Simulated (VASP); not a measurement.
# CoO4F (P2/m) in VASP: notebook

CoO4F is run at these levels: r2SCAN; tasks: single point.

Program: VASP 6.6.1. These are calculated values, not measurements. Logs are shortened: lines on timing, memory, paths and dates and some standing lists are left out, and cuts for length are marked.

**1. The cell of the first run**

It takes space group P2/m (No. 10, monoclinic). Conventional cell: a = 3.664 Å, b = 2.392 Å, c = 3.853 Å, α = 90.00°, β = 92.60°, γ = 90.00°. Co (site symmetry 2/m) has 6 O at 1.64 to 1.67 Å within 2.2 Å. F (site symmetry 2/m) has 6 O at 1.52 to 1.61 Å within 2.0 Å. O (site symmetry m) has 2 F at 1.52 Å and 1 Co at 1.67 Å and 1 O at 1.87 Å within 2.0 Å. Within 2.1 Å of O (site symmetry m) lie 1 F at 1.61 Å and 2 Co at 1.64 Å.

**2. Single point, r2SCAN**

Input file POSCAR:

```
CoO4F
1.0
    3.6638544500      0.0000000000      0.0000000000
    0.0000000000      2.3922926100      0.0000000000
    0.1747823100      0.0000000000      3.8489093900
Co F O
1 1 4
Direct
    0.0000000000      0.0000000000      0.0000000000
    0.5000000000      0.5000000000      0.5000000000
    0.6900000000      0.0000000000      0.3300000000
    0.3100000000      0.0000000000      0.6700000000
    0.7740000000      0.5000000000      0.8140000000
    0.2260000000      0.5000000000      0.1860000000
```

Input file INCAR.step1:

```
PREC = Accurate ; ENCUT = 520
ISMEAR = -1 ; SIGMA = 0.1
LREAL = False ; LASPH = True
NELM = 60 ; NBANDS = 29
GGA = PE ; ALGO = Normal
EDIFF = 1E-4 ; LWAVE = True
LCHARG = False
```

Input file INCAR.step2:

```
PREC = Accurate ; ENCUT = 520
EDIFF = 1E-7 ; ISMEAR = -1
SIGMA = 0.1 ; LREAL = False
LASPH = True ; NELM = 60
ALGO = Normal ; ISIF = 2
LWAVE = False ; LCHARG = True
METAGGA = R2SCAN ; LMIXTAU = True
LELF = True ; LVHAR = True
NBANDS = 29 ; ISTART = 1
```

Input file KPOINTS:

```
regular mesh
0
Gamma
  5 7 5
```

Potentials or basis: VASP PAW PBE potentials, release 64 (Co, F, O).

The run is started by

```
$ cat potpaw_PBE.64/Co/POTCAR potpaw_PBE.64/F/POTCAR potpaw_PBE.64/O/POTCAR > POTCAR
$ cp INCAR.step1 INCAR
$ mpirun -np 1 vasp_std > vasp.out
$ cp INCAR.step2 INCAR
$ mpirun -np 1 vasp_std > vasp.out
```

OUTCAR:

```text
PREC = Accurate
   ENCUT = 520
   EDIFF = 1E-7
   ISMEAR = -1
   LREAL = False
   LASPH = True
   NELM = 60
   ISIF = 2
   METAGGA = R2SCAN
   ISTART = 1

 ion  position               nearest neighbor table
   1  0.000  0.000  0.000-   5 1.64   6 1.64   5 1.64   6 1.64   3 1.67   4 1.67
   2  0.500  0.500  0.500-   3 1.52   4 1.52   3 1.52   4 1.52   5 1.61   6 1.61
   3  0.690  0.000  0.330-   2 1.52   2 1.52   1 1.67   4 1.87
   4  0.310  0.000  0.670-   2 1.52   2 1.52   1 1.67   3 1.87
   5  0.774  0.500  0.814-   2 1.61   1 1.64   1 1.64
   6  0.226  0.500  0.186-   2 1.61   1 1.64   1 1.64

  LATTYP: Found a simple monoclinic cell.
 ALAT       =     3.6638544500
 B/A-ratio  =     0.6529442265
 C/A-ratio  =     1.0515908606
 COS(beta)  =    -0.0453641167

  Lattice vectors:

 A1 = (   3.6638544500,   0.0000000000,   0.0000000000)
 A2 = (   0.0000000000,  -2.3922926100,   0.0000000000)
 A3 = (  -0.1747823100,   0.0000000000,  -3.8489093900)

Analysis of symmetry for initial positions (statically):
=====================================================================
 Subroutine PRICEL returns:
 Original cell was already a primitive cell.

 Routine SETGRP: Setting up the symmetry group for a
 simple monoclinic supercell.

 Subroutine GETGRP returns: Found  4 space group operations
 (whereof  4 operations were pure point group operations)
 out of a pool of  4 trial point group operations.

The static configuration has the point symmetry C_2h.

Analysis of symmetry for dynamics (positions and initial velocities):
=====================================================================
 Subroutine PRICEL returns:
 Original cell was already a primitive cell.

 Routine SETGRP: Setting up the symmetry group for a
 simple monoclinic supercell.

 Subroutine GETGRP returns: Found  4 space group operations
 (whereof  4 operations were pure point group operations)
 out of a pool of  4 trial point group operations.

The dynamic configuration has the point symmetry C_2h.

 Subroutine INISYM returns: Found  4 space group operations
 (whereof  4 operations are pure point group operations),
 and found     1 'primitive' translations

----------------------------------------------------------------------------------------

                                     Primitive cell

  volume of cell :      33.7357

  direct lattice vectors                    reciprocal lattice vectors
     3.663854450  0.000000000  0.000000000     0.272936606  0.000000000 -0.012394288
     0.000000000  2.392292610  0.000000000     0.000000000  0.418009066  0.000000000
     0.174782310  0.000000000  3.848909390     0.000000000  0.000000000  0.259813859

  length of vectors
     3.663854450  2.392292610  3.852875854     0.273217879  0.418009066  0.259813859

  position of ions in fractional coordinates (direct lattice)
     0.000000000  0.000000000  0.000000000
     0.500000000  0.500000000  0.500000000
     0.690000000  0.000000000  0.330000000
     0.310000000  0.000000000  0.670000000
     0.774000000  0.500000000  0.814000000
     0.226000000  0.500000000  0.186000000

  ion indices of the primitive-cell ions
   primitive index   ion index
                 1           1
                 2           2
                 3           3
                 4           4
                 5           5
                 6           6

----------------------------------------------------------------------------------------

 KPOINTS: regular mesh

Automatic generation of k-mesh.
 Grid dimensions read from file:
 generate k-points for:    5    7    5

 Generating k-lattice:

  Cartesian coordinates                     Fractional coordinates (reciprocal lattice)
     0.054587321  0.000000000 -0.002478858     0.200000000  0.000000000  0.000000000
     0.000000000  0.059715581  0.000000000     0.000000000  0.142857143  0.000000000
     0.000000000  0.000000000  0.051962772     0.000000000  0.000000000  0.200000000

  Length of vectors
     0.054643576  0.059715581  0.051962772

  Shift w.r.t. Gamma in fractional coordinates (k-lattice)
     0.000000000  0.000000000  0.000000000

 Subroutine IBZKPT returns following result:
 ===========================================

 Found     52 irreducible k-points:

 Following reciprocal coordinates:
            Coordinates               Weight
  0.000000  0.000000  0.000000      1.000000
  0.200000  0.000000 -0.000000      2.000000
  0.400000  0.000000  0.000000      2.000000
  0.000000  0.142857  0.000000      2.000000
  0.200000  0.142857 -0.000000      4.000000
  0.400000  0.142857  0.000000      4.000000
[... 16 lines left out ...]
  0.000000  0.285714  0.200000      4.000000
  0.200000  0.285714  0.200000      4.000000
 [... further k-points ...]
   k-points           NKPTS =     52   k-points in BZ     NKDIM =     52   number of bands    NBANDS=     29
   number of dos      NEDOS =    301   number of ions     NIONS =      6
   total plane-waves  NPLWV =  15120
   dimension x,y,z NGX =    28 NGY =   18 NGZ =   30
   dimension x,y,z NGXF=    56 NGYF=   36 NGZF=   60
   ions per type =               1   1   4
   NGX,Y,Z   is equivalent  to a cutoff of  12.70, 12.51, 12.94 a.u.
   NGXF,Y,Z  is equivalent  to a cutoff of  25.41, 25.02, 25.89 a.u.
 SYSTEM =  unknown system
   PREC   = accura    normal or accurate (medium, high low for compatibility)
   ISTART =      1    job   : 0-new  1-cont  2-samecut
   ICHARG =      0    charge: 1-file 2-atom 10-const
   ISPIN  =      1    spin polarized calculation?
   LNONCOLLINEAR =      F non collinear calculations
   LSORBIT =      F    spin-orbit coupling
   LASPH  =      T    aspherical Exc in radial PAW
   ENCUT  =  520.0 eV  38.22 Ry    6.18 a.u.   6.81  4.45  7.16*2*pi/ulx,y,z
   NELM   =     60;   NELMIN=  2; NELMDL=  0     # of ELM steps
   EDIFF  = 0.1E-06   stopping-criterion for ELM
   LREAL  =      F    real-space projection
   EDIFFG = 0.1E-05   stopping-criterion for IOM
   NSW    =      0    number of steps for IOM
   IBRION =     -1    ionic relax: 0-MD 1-quasi-New 2-CG
   NFREE  =      0    steps in history (QN), initial steepest desc. (CG)
   ISIF   =      2    stress and relaxation
   ISYM   =      2    0-nonsym 1-usesym 2-fastsym
   POTIM  = 0.5000    time-step for ionic-motion
   TEBEG  =    0.0;   TEEND  =   0.0 temperature during run
   PSTRESS=    0.0 pullay stress
   NELECT =      40.0000    total number of electrons
   NUPDOWN=      -1.0000    fix difference up-down
   EMIN   =  10.00;   EMAX   =-10.00  energy-range for DOS
   EFERMI =   0.00;   METHOD = LEGACY
   ISMEAR =    -1;   SIGMA  =   0.10  broadening in eV -4-tet -1-fermi 0-gaus
   EFERMI_NEDOS =   21; number of points for ismear=-14 and -15
   IALGO  =     38    algorithm
   IMIX   =      4    mixing-type and parameters
     AMIX     =   0.40;   BMIX     =  1.00
     AMIX_MAG =   1.60;   BMIX_MAG =  1.00
  volume/ion in A,a.u.               =       5.62        37.94
  Fermi-wavevector in a.u.,A,eV,Ry     =   1.732732  3.274389 40.849596  3.002361
  Thomas-Fermi vector in A             =   2.806853
   LORBIT       =      0    0 simple, 1 ext, 2 COOP (PROOUT), +10 PAW based schemes
   METAGGA = R2SCAN    functional components
   LHFCALC =     F    Hartree Fock is set to
   AEXX    =    0.0000 exact exchange contribution
   IVDW    =     0    specifies the selected vdW correction
   LEPSILON=     F    determine dielectric tensor
   LRPA    =     F    only Hartree local field effects (RPA)
 non-spin polarized calculation
  energy-cutoff  :      520.00
  volume of cell :       33.74
 maximum number of plane-waves:       923
   NGX = 13   NGY =  9   NGZ = 15

 number of electron      39.9999994 magnetization

 Free energy of the ion-electron system (eV)
  ---------------------------------------------------
  ext. energy  EPLUGINS =         0.00000000
  ---------------------------------------------------
  free energy    TOTEN  =       -23.10950851 eV

  energy without entropy =      -23.00042126  energy(sigma->0) =      -23.05496488

 E-fermi :   9.9656     XC(G=0): -15.3688

 val. band max:        9.9444149353   @ k =   0.0000   0.0000   0.2000
 cond. band min:       9.9671504811   @ k =  -0.4000   0.0000   0.4000
 fundamental gap:      0.0227355458
 Fermi energy:         9.9655951079

 k-point     1 :       0.0000    0.0000    0.0000
  band No.  band energies     occupation
      1     -24.3302      2.00000
      2     -12.5199      2.00000
      3     -12.1523      2.00000
      4     -11.2441      2.00000
      5      -8.6419      2.00000
      6      -3.4525      2.00000
[... 21 lines left out ...]
     28      27.9587      0.00000
     29      28.5584      0.00000

 k-point     2 :       0.2000    0.0000   -0.0000
  band No.  band energies     occupation
      1     -24.2924      2.00000
      2     -13.0995      2.00000
      3     -12.0904      2.00000
      4     -10.8261      2.00000
      5      -8.4563      2.00000
      6      -3.4517      2.00000
[... 21 lines left out ...]
     28      28.2653      0.00000
     29      28.8323      0.00000

 k-point     3 :       0.4000    0.0000    0.0000
  band No.  band energies     occupation
      1     -24.2305      2.00000
      2     -13.6863      2.00000
      3     -12.0950      2.00000
      4     -10.3599      2.00000
      5      -8.1605      2.00000
      6      -4.0802      2.00000
[... 21 lines left out ...]
     28      28.7557      0.00000
     29      29.6873      0.00000

 k-point     4 :       0.0000    0.1429    0.0000
  band No.  band energies     occupation
      1     -24.0167      2.00000
      2     -12.2018      2.00000
      3     -11.8282      2.00000
      4     -11.2277      2.00000
      5      -9.8423      2.00000
      6      -3.5883      2.00000
[... 597 lines left out ...]
     28      28.8370      0.00000
     29      30.0214      0.00000

 k-point    23 :       0.0000    0.2857    0.2000
  band No.  band energies     occupation
      1     -23.1531      2.00000
      2     -12.5640      2.00000
      3     -11.9541      2.00000
      4     -10.8742      2.00000
      5     -10.5184      2.00000
      6      -3.2598      2.00000
[... 21 lines left out ...]
     28      29.4864      0.00000
     29      30.0020      0.00000

 k-point    24 :       0.2000    0.2857    0.2000
  band No.  band energies     occupation
      1     -23.1324      2.00000
      2     -12.6385      2.00000
      3     -11.9213      2.00000
      4     -10.9371      2.00000
      5     -10.3957      2.00000
      6      -3.5517      2.00000
[... 21 lines left out ...]
     28      29.6986      0.00000
     29      29.8347      0.00000

 [... further k-points ...]

------------------------ aborting loop because EDIFF is reached ----------------------------------------

  FORCE on cell =-STRESS in cart. coord.  units (eV):
  Direction    XX          YY          ZZ          XY          YZ          ZX
  --------------------------------------------------------------------------------------
  -------------------------------------------------------------------------------------
  Total       48.0452982     64.7876622     49.6333449      0.0000000      0.0000000      3.0428746
  in kB     2281.7669089   3076.8951186   2357.1864087      0.0000000      0.0000000    144.5121774
  external PRESSURE =    2571.9494787 kB  Pullay stress =       0.0000000 kB

 VOLUME and BASIS-vectors are now :
 -----------------------------------------------------------------------------
  energy-cutoff  :      520.00
  volume of cell :       33.74
      direct lattice vectors                 reciprocal lattice vectors
     3.663854450  0.000000000  0.000000000     0.272936606  0.000000000 -0.012394288
     0.000000000  2.392292610  0.000000000     0.000000000  0.418009066  0.000000000
     0.174782310  0.000000000  3.848909390     0.000000000  0.000000000  0.259813859

 POSITION                                       TOTAL-FORCE (eV/Angst)
 -----------------------------------------------------------------------------------
      0.00000      0.00000      0.00000        -0.000000      0.000000      0.000000
      1.91932      1.19615      1.92445        -0.000000      0.000000      0.000000
      2.58574      0.00000      1.27014         5.887743      0.000000     -4.517774
      1.25290      0.00000      2.57877        -5.887743      0.000000      4.517774
      2.97810      1.19615      3.13301         0.903526      0.000000      2.342002
      0.86054      1.19615      0.71590        -0.903526     -0.000000     -2.342002
 -----------------------------------------------------------------------------------
    total drift:                               -0.000000      0.000000     -0.000000

  FREE ENERGIE OF THE ION-ELECTRON SYSTEM (eV)
  ---------------------------------------------------
  free  energy   TOTEN  =       -23.1095085069 eV

  energy  without entropy=      -23.0004212556  energy(sigma->0) =      -23.05496488
```

Wall time 3.3 min (1 thread of Intel Xeon Platinum 8259CL at 2.50GHz (Skylake/Cascade Lake), shared host); peak memory 0.17 GiB.

Results:

```yaml
Free_energy: -23.1095 eV
Pressure: 257.2 GPa
Largest_force: 7.421 eV/Å
Band_gap_on_the_k_mesh: zero (band 20 reaches 10.65 eV, above the bottom of band 21 at 9.65 eV)
```

Forces on the atoms (eV/Å):
```
Co   0.000  0.000  0.000
F    0.000  0.000  0.000
O    5.888  0.000 -4.518
O   -5.888  0.000  4.518
O    0.904  0.000  2.342
O   -0.904  0.000 -2.342
```

Caveat: the k points lie up to 0.38 Å⁻¹ apart; the PAW data sets were made with another functional, which shifts forces and pressure a little; the run has no spin polarisation; semilocal functionals often make such compounds metallic where correlation or magnetic order opens a gap, which also shifts bond lengths. With open d or f shells a metallic result of r2SCAN can be an artefact of self-interaction; +U or a hybrid may open a gap.

(Part 1 of 2 ends here.)
